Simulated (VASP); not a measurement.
# W2Se (Fm-3m) in VASP: notebook

W2Se is run at these levels: PBE; tasks: relaxation of cell and atoms, single point.

Everything below comes from runs of VASP 6.6.1. Logs are shortened: lines on timing, memory, paths and dates and some standing lists are left out, and cuts for length are marked.

### Step 1. The cell of the first run

It takes space group Fm-3m (No. 225, cubic). Conventional cell: a = 5.949 Å, b = 5.949 Å, c = 5.949 Å, α = 90.00°, β = 90.00°, γ = 90.00°. W (site symmetry -43m) has 4 Se at 2.58 Å and 6 W at 2.97 Å within 3.4 Å. Se (site symmetry m-3m) has 8 W at 2.58 Å within 3.4 Å.

### Step 2. Relaxation of cell and atoms, PBE

INCAR

```
  ALGO = Normal
  EDIFF = 1E-7
  EDIFFG = -0.01
  ENCUT = 500
  GGA = PE
  GGA_COMPAT = F
  IBRION = 2
  ISIF = 3
  ISMEAR = 0
  LASPH = T
  LCHARG = F
  LREAL = F
  LWAVE = F
  NELM = 120
  NELMIN = 4
  NSW = 100
  PREC = Accurate
  SIGMA = 0.1
```

KPOINTS

```
k-points
0
Gamma
  14 14 14
```

POSCAR

```
W2Se
1.0
    0.0000000000      2.9744722415      2.9744722415
    2.9744722415      0.0000000000      2.9744722415
    2.9744722415      2.9744722415      0.0000000000
W Se
2 1
Direct
    0.2500000000      0.2500000000      0.2500000000
    0.7500000000      0.7500000000      0.7500000000
    0.0000000000      0.0000000000      0.0000000000
```

Potentials or basis: VASP PAW PBE potentials, release 64 (W_sv, Se).

On the command line:

```bash
> cat potpaw_PBE.64/W_sv/POTCAR potpaw_PBE.64/Se/POTCAR > POTCAR
> mpirun -np 1 vasp_std > vasp.out
```

OUTCAR:

```text
EDIFF = 1E-7
   EDIFFG = -0.01
   ENCUT = 500
   GGA = PE
   IBRION = 2
   ISIF = 3
   ISMEAR = 0
   LASPH = T
   LREAL = F
   NELM = 120
   NELMIN = 4
   NSW = 100
   PREC = Accurate

 ion  position               nearest neighbor table
   1  0.250  0.250  0.250-   3 2.58   3 2.58   3 2.58   3 2.58   2 2.97   2 2.97   2 2.97   2 2.97
                             2 2.97   2 2.97
   2  0.750  0.750  0.750-   3 2.58   3 2.58   3 2.58   3 2.58   1 2.97   1 2.97   1 2.97   1 2.97
                             1 2.97   1 2.97
   3  0.000  0.000  0.000-   2 2.58   2 2.58   2 2.58   1 2.58   2 2.58   1 2.58   1 2.58   1 2.58

  LATTYP: Found a face centered cubic cell.
 ALAT       =     5.9489444830

  Lattice vectors:

 A1 = (   0.0000000000,   2.9744722415,   2.9744722415)
 A2 = (   2.9744722415,   0.0000000000,   2.9744722415)
 A3 = (   2.9744722415,   2.9744722415,   0.0000000000)

Analysis of symmetry for initial positions (statically):
=====================================================================
 Subroutine PRICEL returns:
 Original cell was already a primitive cell.

 Routine SETGRP: Setting up the symmetry group for a
 face centered cubic supercell.

 Subroutine GETGRP returns: Found 48 space group operations
 (whereof 48 operations were pure point group operations)
 out of a pool of 48 trial point group operations.

The static configuration has the point symmetry O_h .

Analysis of symmetry for dynamics (positions and initial velocities):
=====================================================================
 Subroutine PRICEL returns:
 Original cell was already a primitive cell.

 Routine SETGRP: Setting up the symmetry group for a
 face centered cubic supercell.

 Subroutine GETGRP returns: Found 48 space group operations
 (whereof 48 operations were pure point group operations)
 out of a pool of 48 trial point group operations.

The dynamic configuration has the point symmetry O_h .

 Subroutine INISYM returns: Found 48 space group operations
 (whereof 48 operations are pure point group operations),
 and found     1 'primitive' translations

----------------------------------------------------------------------------------------

                                     Primitive cell

  volume of cell :      52.6332

  direct lattice vectors                    reciprocal lattice vectors
[... 96 lines left out ...]
   ISYM   =      2    0-nonsym 1-usesym 2-fastsym
   POTIM  = 0.5000    time-step for ionic-motion
   TEBEG  =    0.0;   TEEND  =   0.0 temperature during run
   PSTRESS=    0.0 pullay stress
   NELECT =      34.0000    total number of electrons
   NUPDOWN=      -1.0000    fix difference up-down
   EMIN   =  10.00;   EMAX   =-10.00  energy-range for DOS
   EFERMI =   0.00;   METHOD = LEGACY
   ISMEAR =     0;   SIGMA  =   0.10  broadening in eV -4-tet -1-fermi 0-gaus
   EFERMI_NEDOS =   21; number of points for ismear=-14 and -15
   IALGO  =     38    algorithm
   IMIX   =      4    mixing-type and parameters
     AMIX     =   0.40;   BMIX     =  1.00
     AMIX_MAG =   1.60;   BMIX_MAG =  1.00
  volume/ion in A,a.u.               =      17.54       118.40
  Fermi-wavevector in a.u.,A,eV,Ry     =   1.415189  2.674320 27.249216  2.002761
  Thomas-Fermi vector in A             =   2.536654
   LORBIT       =      0    0 simple, 1 ext, 2 COOP (PROOUT), +10 PAW based schemes
   GGA     = PE    functional components
   LHFCALC =     F    Hartree Fock is set to
   AEXX    =    0.0000 exact exchange contribution
   IVDW    =     0    specifies the selected vdW correction
   LEPSILON=     F    determine dielectric tensor
   LRPA    =     F    only Hartree local field effects (RPA)
 conjugate gradient relaxation of ions
 non-spin polarized calculation
 Gauss-broadening in eV      SIGMA  =   0.10
  energy-cutoff  :      500.00
  volume of cell :       52.63
 maximum number of plane-waves:      1363
   NGX = 15   NGY = 15   NGZ = 15

--------------------------------------- Ionic step        1  -------------------------------------------

 number of electron      34.0000002 magnetization

 Free energy of the ion-electron system (eV)
  ---------------------------------------------------
  ext. energy  EPLUGINS =         0.00000000
  ---------------------------------------------------
  free energy    TOTEN  =       -25.67831345 eV

  energy without entropy =      -25.66583190  energy(sigma->0) =      -25.67207267

------------------------ aborting loop because EDIFF is reached ----------------------------------------

  FORCE on cell =-STRESS in cart. coord.  units (eV):
  Direction    XX          YY          ZZ          XY          YZ          ZX
  --------------------------------------------------------------------------------------
  -------------------------------------------------------------------------------------
  Total        0.1889094      0.1889094      0.1889094     -0.0000000      0.0000000      0.0000000
  in kB        5.7504838      5.7504838      5.7504838     -0.0000000      0.0000000      0.0000000
  external PRESSURE =       5.7504838 kB  Pullay stress =       0.0000000 kB
[... 61 lines left out ...]
--------------------------------------- Ionic step        3  -------------------------------------------

 number of electron      34.0000001 magnetization

 Free energy of the ion-electron system (eV)
  ---------------------------------------------------
  ext. energy  EPLUGINS =         0.00000000
  ---------------------------------------------------
  free energy    TOTEN  =       -25.67858576 eV

  energy without entropy =      -25.66605721  energy(sigma->0) =      -25.67232149

 E-fermi :   9.5352     XC(G=0): -12.2809

 val. band max:        9.4953012952   @ k =   0.3571   0.1429   0.0714
 cond. band min:       9.5450775817   @ k =   0.2143   0.0000   0.0000
 fundamental gap:      0.0497762865
 Fermi energy:         9.5351745883

 k-point     1 :       0.0000    0.0000    0.0000
  band No.  band energies     occupation
      1     -64.6324      2.00000
      2     -64.5706      2.00000
      3     -29.0194      2.00000
      4     -29.0194      2.00000
      5     -29.0194      2.00000
      6     -28.6991      2.00000
[... 565 lines left out ...]
     20      11.8165      0.00000
     21      11.8190      0.00000

 [... further k-points ...]

------------------------ aborting loop because EDIFF is reached ----------------------------------------

  FORCE on cell =-STRESS in cart. coord.  units (eV):
  Direction    XX          YY          ZZ          XY          YZ          ZX
  --------------------------------------------------------------------------------------
  -------------------------------------------------------------------------------------
  Total        0.0025661      0.0025661      0.0025661      0.0000000      0.0000000     -0.0000000
  in kB        0.0778871      0.0778871      0.0778871      0.0000000      0.0000000     -0.0000000
  external PRESSURE =       0.0778871 kB  Pullay stress =       0.0000000 kB
[... 18 lines left out ...]
  FREE ENERGIE OF THE ION-ELECTRON SYSTEM (eV)
  ---------------------------------------------------
  free  energy   TOTEN  =       -25.6785857595 eV

  energy  without entropy=      -25.6660572143  energy(sigma->0) =      -25.67232149

 reached required accuracy - stopping structural energy minimisation
```

CONTCAR:

```text
W2Se
   1.00000000000000
     0.0000000000000000    2.9773646628114108    2.9773646628114108
     2.9773646628114108    0.0000000000000000    2.9773646628114108
     2.9773646628114108    2.9773646628114108    0.0000000000000000
  W               Se
     2     1
Direct
     0.2500000000000000    0.2500000000000000    0.2500000000000000
     0.7500000000000000    0.7500000000000000    0.7500000000000000
     0.0000000000000000    0.0000000000000000    0.0000000000000000

  0.00000000E+00  0.00000000E+00  0.00000000E+00
  0.00000000E+00  0.00000000E+00  0.00000000E+00
  0.00000000E+00  0.00000000E+00  0.00000000E+00
```

It took 2.5 min on 1 thread of Intel Xeon (Emerald Rapids), shared host; peak memory 0.26 GiB.

What came out:

| Item | Value |
| --- | --- |
| Free energy | -25.6786 eV |
| Relaxed volume | 17.60 Å³/atom |
| Relaxed cell | a = 4.211 Å, b = 4.211 Å, c = 4.211 Å, α = 60.00°, β = 60.00°, γ = 60.00° |
| Space group after relaxing (to 0.1 Å) | Fm-3m (No. 225) |
| Energy gained by relaxing | 0.1 meV/atom |
| Ionic steps | 3 |
| Pressure after relaxing | 0.0 GPa |
| Band gap on the k mesh | zero (bands 17 and 18 overlap by 2.50 eV) |

The path:
| step | energy change (eV) | largest force (eV/Å) | pressure (GPa) | volume (Å³) |
| --- | --- | --- | --- | --- |
| 1 | 0.0000 | 0.0000 | 0.58 | 52.63 |
| 2 | 0.0009 | 0.0000 | -1.17 | 53.11 |
| 3 | -0.0003 | 0.0000 | 0.01 | 52.79 |

Final structure:
```
CELL_PARAMETERS angstrom
0.00000 2.97736 2.97736
2.97736 0.00000 2.97736
2.97736 2.97736 0.00000
ATOMIC_POSITIONS crystal
W 0.25000 0.25000 0.25000
W 0.75000 0.75000 0.75000
Se 0.00000 0.00000 0.00000
```

Caveat: spin-orbit coupling is left out, which moves the levels of the heavy elements.

### Step 3. Single point, PBE

This run uses another cell than the first one, of 18.98 Å³/atom.

INCAR

```
SYSTEM = W2Se
ALGO     = Normal         ! electronic algorithm
EDIFF    = 1E-6           ! SCF threshold, eV
ENCUT    = 500            ! plane-wave cutoff, eV
GGA      = PE             ! functional
GGA_COMPAT= .FALSE.      
ISIF     = 2              ! what is computed and relaxed
ISMEAR   = 0              ! smearing method
LASPH    = .TRUE.         ! aspherical terms in the spheres
LCHARG   = .TRUE.         ! write CHGCAR
LELF     = .TRUE.         ! ELF
LREAL    = .FALSE.        ! projectors in reciprocal space
LVHAR    = .TRUE.       
LWAVE    = .FALSE.        ! write WAVECAR
NBANDS   = 24             ! bands
NELM     = 120            ! most SCF steps
PREC     = Accurate       ! precision mode
SIGMA    = 0.1            ! smearing width, eV
```

KPOINTS

```
k-points
0
G
  6 6 6
  0 0 0
```

POSCAR

```
W2Se
1.0
    0.0000000000      3.0532656052      3.0532656052
    3.0532656052      0.0000000000      3.0532656052
    3.0532656052      3.0532656052      0.0000000000
W Se
2 1
Direct
    0.2500000000      0.2500000000      0.2500000000
    0.7500000000      0.7500000000      0.7500000000
    0.0000000000      0.0000000000      0.0000000000
```

Potentials or basis: VASP PAW PBE potentials, release 64 (W_sv, Se).

On the command line:

```bash
> cat potpaw_PBE.64/W_sv/POTCAR potpaw_PBE.64/Se/POTCAR > POTCAR
> mpirun -np 1 vasp_std > vasp.out
```

It took 13 s on 1 thread of Intel Xeon 8481C, shared host; peak memory 0.18 GiB.

The run converged. Its results:

```yaml
Free_energy: -25.5015 eV
Pressure: -11.9 GPa
Band_gap_on_the_k_mesh: zero (bands 17 and 18 overlap by 2.22 eV)
```

Levels at points of the mesh, in eV from the Fermi level:
| k point | band 15 | band 16 | band 17 | band 18 | band 19 | band 20 |
| --- | --- | --- | --- | --- | --- | --- |
| (0.00, 0.00, 0.00) | -2.49 | 1.60 | 1.60 | 1.60 | 3.09 | 3.09 |
| (0.50, 0.00, 0.00) | -1.29 | -1.26 | -0.62 | -0.62 | -0.53 | -0.53 |
| (0.50, 0.50, 0.00) | -2.66 | -0.20 | -0.20 | 0.42 | 0.42 | 2.08 |

Caveat: the cell stands under tension; spin-orbit coupling is left out, which moves the levels of the heavy elements.

The gap in the log of VASP goes by the Fermi energy; the results here count the filled bands.